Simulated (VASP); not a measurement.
# Os (P6_3/mmc) in VASP: a series of runs

The runs below take Os through single point, with BLYP.

All numbers are computed with VASP 6.6.1; they aren't measurements. Logs are shortened: lines on timing, memory, paths and dates and some standing lists are left out, and cuts for length are marked.

### 1 The cell of the first run

Symmetry: P6_3/mmc, No. 194, hexagonal system. Conventional cell: a = 2.746 Å, b = 2.746 Å, c = 8.804 Å, α = 90.00°, β = 90.00°, γ = 120.00°. Within 3.6 Å of Os (site symmetry -3m) lie 12 Os at 2.71 to 2.75 Å. Os (site symmetry -6m2) has 12 Os at 2.71 to 2.75 Å within 3.6 Å.

### 2 Single point, BLYP (14.37 Å³/atom)

Input file INCAR:

```
SYSTEM = Os
AGGAC = 1.0
AGGAX = 1.0
ALDAC = 0.0
ALDAX = 1.0
ALGO = Normal
EDIFF = 1E-6
ENCUT = 520
GGA = B5
ISIF = 2
ISMEAR = -1
LASPH = .TRUE.
LCHARG = .FALSE.
LREAL = .FALSE.
LWAVE = .FALSE.
NBANDS = 24
NELM = 60
PREC = Accurate
SIGMA = 0.1
```

Input file KPOINTS:

```
k-points
0
G
  15 15 4
  0 0 0
```

Input file POSCAR:

```
Os
1.0
    2.7459938951      0.0000000000      0.0000000000
   -1.3729969475      2.3781004718      0.0000000000
    0.0000000000      0.0000000000      8.8036037796
Os
4
Direct
    0.0000000000      1.0000000000      0.0000000000
    1.0000000000      1.0000000000      0.5000000000
    0.3333333333      0.6666666667      0.2500000000
    0.6666666667      0.3333333333      0.7500000000
```

Potentials or basis: VASP PAW PBE potentials, release 64 (Os).

Command:

```sh
> cat potpaw_PBE.64/Os/POTCAR > POTCAR
> mpirun -np 1 vasp_std > vasp.out
```

OUTCAR:

```text
SYSTEM = Os
   EDIFF = 1E-6
   ENCUT = 520
   GGA = B5
   ISIF = 2
   ISMEAR = -1
   LASPH = .TRUE.
   LREAL = .FALSE.
   NELM = 60
   PREC = Accurate

 ion  position               nearest neighbor table
   1  0.000  0.000  0.000-   3 2.71   4 2.71   3 2.71   4 2.71   4 2.71   3 2.71
   2  0.000  0.000  0.500-   3 2.71   4 2.71   3 2.71   4 2.71   4 2.71   3 2.71
   3  0.333  0.667  0.250-   1 2.71   2 2.71   1 2.71   2 2.71   1 2.71   2 2.71
   4  0.667  0.333  0.750-   1 2.71   2 2.71   1 2.71   2 2.71   1 2.71   2 2.71

  LATTYP: Found a hexagonal cell.
 ALAT       =     2.7459938951
 C/A-ratio  =     3.2059808273

  Lattice vectors:

 A1 = (   2.7459938951,   0.0000000000,   0.0000000000)
 A2 = (  -1.3729969475,   2.3781004718,   0.0000000000)
 A3 = (   0.0000000000,   0.0000000000,   8.8036037796)

Analysis of symmetry for initial positions (statically):
=====================================================================
 Subroutine PRICEL returns:
 Original cell was already a primitive cell.

 Routine SETGRP: Setting up the symmetry group for a
 hexagonal supercell.

 Subroutine GETGRP returns: Found 24 space group operations
 (whereof 12 operations were pure point group operations)
 out of a pool of 24 trial point group operations.

The static configuration has the point symmetry D_3d.
 The point group associated with its full space group is D_6h.

Analysis of symmetry for dynamics (positions and initial velocities):
=====================================================================
 Subroutine PRICEL returns:
 Original cell was already a primitive cell.

 Routine SETGRP: Setting up the symmetry group for a
 hexagonal supercell.

 Subroutine GETGRP returns: Found 24 space group operations
 (whereof 12 operations were pure point group operations)
 out of a pool of 24 trial point group operations.

The dynamic configuration has the point symmetry D_3d.
 The point group associated with its full space group is D_6h.

 Subroutine INISYM returns: Found 24 space group operations
 (whereof 12 operations are pure point group operations),
 and found     1 'primitive' translations

----------------------------------------------------------------------------------------

                                     Primitive cell

  volume of cell :      57.4897

  direct lattice vectors                    reciprocal lattice vectors
     2.745993895  0.000000000  0.000000000     0.364166869  0.210251840  0.000000000
    -1.372996947  2.378100472  0.000000000     0.000000000  0.420503680  0.000000000
     0.000000000  0.000000000  8.803603780     0.000000000  0.000000000  0.113589846

  length of vectors
     2.745993895  2.745993895  8.803603780     0.420503680  0.420503680  0.113589846

  position of ions in fractional coordinates (direct lattice)
     0.000000000  0.000000000  0.000000000
     0.000000000  0.000000000  0.500000000
     0.333333333  0.666666667  0.250000000
     0.666666667  0.333333333  0.750000000

  ion indices of the primitive-cell ions
   primitive index   ion index
                 1           1
                 2           2
                 3           3
                 4           4

----------------------------------------------------------------------------------------

 KPOINTS: k-points

Automatic generation of k-mesh.
 Grid dimensions read from file:
 generate k-points for:   15   15    4

 Generating k-lattice:

  Cartesian coordinates                     Fractional coordinates (reciprocal lattice)
     0.024277791  0.014016789  0.000000000     0.066666667  0.000000000  0.000000000
     0.000000000  0.028033579  0.000000000     0.000000000  0.066666667  0.000000000
     0.000000000  0.000000000  0.028397462     0.000000000  0.000000000  0.250000000

  Length of vectors
     0.028033579  0.028033579  0.028397462

  Shift w.r.t. Gamma in fractional coordinates (k-lattice)
     0.000000000  0.000000000  0.000000000

 Subroutine IBZKPT returns following result:
 ===========================================

 Found     81 irreducible k-points:

 Following reciprocal coordinates:
            Coordinates               Weight
  0.000000  0.000000  0.000000      1.000000
  0.066667  0.000000  0.000000      6.000000
  0.133333  0.000000  0.000000      6.000000
  0.200000  0.000000  0.000000      6.000000
  0.266667  0.000000  0.000000      6.000000
  0.333333  0.000000  0.000000      6.000000
[... 16 lines left out ...]
  0.333333  0.200000  0.000000     12.000000
  0.400000  0.200000  0.000000      6.000000
 [... further k-points ...]
   k-points           NKPTS =     81   k-points in BZ     NKDIM =     81   number of bands    NBANDS=     24
   number of dos      NEDOS =    301   number of ions     NIONS =      4
   total plane-waves  NPLWV =  28000
   dimension x,y,z NGX =    20 NGY =   20 NGZ =   70
   dimension x,y,z NGXF=    40 NGYF=   40 NGZF=  140
   ions per type =               4
   NGX,Y,Z   is equivalent  to a cutoff of  12.11, 12.11, 13.22 a.u.
   NGXF,Y,Z  is equivalent  to a cutoff of  24.22, 24.22, 26.44 a.u.
 SYSTEM =  Os
   PREC   = accura    normal or accurate (medium, high low for compatibility)
   ISTART =      0    job   : 0-new  1-cont  2-samecut
   ICHARG =      2    charge: 1-file 2-atom 10-const
   ISPIN  =      1    spin polarized calculation?
   LNONCOLLINEAR =      F non collinear calculations
   LSORBIT =      F    spin-orbit coupling
   LASPH  =      T    aspherical Exc in radial PAW
   ENCUT  =  520.0 eV  38.22 Ry    6.18 a.u.   5.11  5.11 16.37*2*pi/ulx,y,z
   NELM   =     60;   NELMIN=  2; NELMDL= -5     # of ELM steps
   EDIFF  = 0.1E-05   stopping-criterion for ELM
   LREAL  =      F    real-space projection
   EDIFFG = 0.1E-04   stopping-criterion for IOM
   NSW    =      0    number of steps for IOM
   IBRION =     -1    ionic relax: 0-MD 1-quasi-New 2-CG
   NFREE  =      0    steps in history (QN), initial steepest desc. (CG)
   ISIF   =      2    stress and relaxation
   ISYM   =      2    0-nonsym 1-usesym 2-fastsym
   POTIM  = 0.5000    time-step for ionic-motion
   TEBEG  =    0.0;   TEEND  =   0.0 temperature during run
   PSTRESS=    0.0 pullay stress
   NELECT =      32.0000    total number of electrons
   NUPDOWN=      -1.0000    fix difference up-down
   EMIN   =  10.00;   EMAX   =-10.00  energy-range for DOS
   EFERMI =   0.00;   METHOD = LEGACY
   ISMEAR =    -1;   SIGMA  =   0.10  broadening in eV -4-tet -1-fermi 0-gaus
   EFERMI_NEDOS =   21; number of points for ismear=-14 and -15
   IALGO  =     38    algorithm
   IMIX   =      4    mixing-type and parameters
     AMIX     =   0.40;   BMIX     =  1.00
     AMIX_MAG =   1.60;   BMIX_MAG =  1.00
  volume/ion in A,a.u.               =      14.37        96.99
  Fermi-wavevector in a.u.,A,eV,Ry     =   1.346671  2.544839 24.674464  1.813522
  Thomas-Fermi vector in A             =   2.474484
   LORBIT       =      0    0 simple, 1 ext, 2 COOP (PROOUT), +10 PAW based schemes
   GGA     = B5    functional components
   LHFCALC =     F    Hartree Fock is set to
   AEXX    =    0.0000 exact exchange contribution
   IVDW    =     0    specifies the selected vdW correction
   LEPSILON=     F    determine dielectric tensor
   LRPA    =     F    only Hartree local field effects (RPA)
 non-spin polarized calculation
  energy-cutoff  :      520.00
  volume of cell :       57.49
 maximum number of plane-waves:      1561
   NGX = 11   NGY = 11   NGZ = 33

 number of electron      32.0000000 magnetization

 Free energy of the ion-electron system (eV)
  ---------------------------------------------------
  ext. energy  EPLUGINS =         0.00000000
  ---------------------------------------------------
  free energy    TOTEN  =       -38.16277711 eV

  energy without entropy =      -38.04830712  energy(sigma->0) =      -38.10554211

 E-fermi :   9.6590     XC(G=0): -13.1894

 val. band max:        9.6515058871   @ k =   0.0000   0.0000   0.0000
 cond. band min:       9.6697311847   @ k =   0.2667   0.2667   0.2500
 fundamental gap:      0.0182252976
 Fermi energy:         9.6590298828

 k-point     1 :       0.0000    0.0000    0.0000
  band No.  band energies     occupation
      1      -0.8372      2.00000
      2       1.4677      2.00000
      3       1.4735      2.00000
      4       2.1859      2.00000
      5       6.1712      2.00000
      6       6.1992      2.00000
[... 16 lines left out ...]
     23      11.7224      0.00000
     24      11.7224      0.00000

 k-point     2 :       0.0667    0.0000    0.0000
  band No.  band energies     occupation
      1      -0.6594      2.00000
      2       1.6359      2.00000
      3       1.6409      2.00000
      4       2.3504      2.00000
      5       5.8810      2.00000
      6       6.0608      2.00000
[... 16 lines left out ...]
     23      11.7525      0.00000
     24      12.6059      0.00000

 k-point     3 :       0.1333    0.0000    0.0000
  band No.  band energies     occupation
      1      -0.1477      2.00000
      2       2.0916      2.00000
      3       2.0937      2.00000
      4       2.8003      2.00000
      5       5.3689      2.00000
      6       5.7175      2.00000
[... 16 lines left out ...]
     23      11.8386      0.00000
     24      14.1359      0.00000

 k-point     4 :       0.2000    0.0000    0.0000
  band No.  band energies     occupation
      1       0.6240      2.00000
      2       2.6314      2.00000
      3       2.6397      2.00000
      4       3.3659      2.00000
      5       4.9292      2.00000
      6       5.3004      2.00000
[... 16 lines left out ...]
     23      11.9584      0.00000
     24      15.7563      0.00000

 k-point     5 :       0.2667    0.0000    0.0000
  band No.  band energies     occupation
      1       1.4945      2.00000
      2       2.8928      2.00000
      3       2.9108      2.00000
      4       3.6310      2.00000
      5       4.7127      2.00000
      6       4.8731      2.00000
[... 451 lines left out ...]
 k-point    22 :       0.2667    0.2000    0.0000
  band No.  band energies     occupation
      1       3.2206      2.00000
      2       3.3108      2.00000
      3       3.7944      2.00000
      4       4.1913      2.00000
      5       4.2139      2.00000
      6       4.8076      2.00000
[... 16 lines left out ...]
     23      14.1348      0.00000
     24      18.0240      0.00000

 k-point    23 :       0.3333    0.2000    0.0000
  band No.  band energies     occupation
      1       3.1380      2.00000
      2       3.1662      2.00000
      3       3.9480      2.00000
      4       4.3446      2.00000
      5       4.4895      2.00000
      6       4.7845      2.00000
[... 16 lines left out ...]
     23      15.5140      0.00000
     24      16.5844      0.00000

 k-point    24 :       0.4000    0.2000    0.0000
  band No.  band energies     occupation
      1       3.0615      2.00000
      2       3.1411      2.00000
      3       3.8717      2.00000
      4       4.5343      2.00000
      5       4.7232      2.00000
      6       4.8570      2.00000
[... 16 lines left out ...]
     23      16.1345      0.00000
     24      16.3696      0.00000

 [... further k-points ...]
[... 5 lines left out ...]
  --------------------------------------------------------------------------------------
  -------------------------------------------------------------------------------------
  Total        6.3247630      6.3247630      7.1789113      0.0000000     -0.0000000      0.0000000
  in kB      176.2643904    176.2643904    200.0685923      0.0000000     -0.0000000      0.0000000
  external PRESSURE =     184.1991244 kB  Pullay stress =       0.0000000 kB

 VOLUME and BASIS-vectors are now :
 -----------------------------------------------------------------------------
  energy-cutoff  :      520.00
  volume of cell :       57.49
      direct lattice vectors                 reciprocal lattice vectors
     2.745993895  0.000000000  0.000000000     0.364166869  0.210251840  0.000000000
    -1.372996947  2.378100472  0.000000000     0.000000000  0.420503680  0.000000000
     0.000000000  0.000000000  8.803603780     0.000000000  0.000000000  0.113589846

 POSITION                                       TOTAL-FORCE (eV/Angst)
 -----------------------------------------------------------------------------------
      0.00000      0.00000      0.00000        -0.000000     -0.000000      0.000000
      0.00000      0.00000      4.40180        -0.000000     -0.000000      0.000000
     -0.00000      1.58540      2.20090         0.000000      0.000000      0.000000
      1.37300      0.79270      6.60270        -0.000000      0.000000     -0.000000
 -----------------------------------------------------------------------------------
    total drift:                                0.000000     -0.000000      0.000000

  FREE ENERGIE OF THE ION-ELECTRON SYSTEM (eV)
  ---------------------------------------------------
  free  energy   TOTEN  =       -38.1627771084 eV

  energy  without entropy=      -38.0483071150  energy(sigma->0) =      -38.10554211
```

It took 3.5 min on 1 thread of AMD EPYC 7R13, shared host; peak memory 0.23 GiB.

Results:

```yaml
Free_energy: -38.1628 eV
Pressure: 18.4 GPa
Band_gap_on_the_k_mesh: zero (bands 16 and 17 overlap by 3.44 eV)
```

Caveat: the cell stands under pressure; the PAW data sets were made with another functional, which shifts forces and pressure a little; spin-orbit coupling is left out, which moves the levels of the heavy elements.

(Continued in part 2 of 2.)
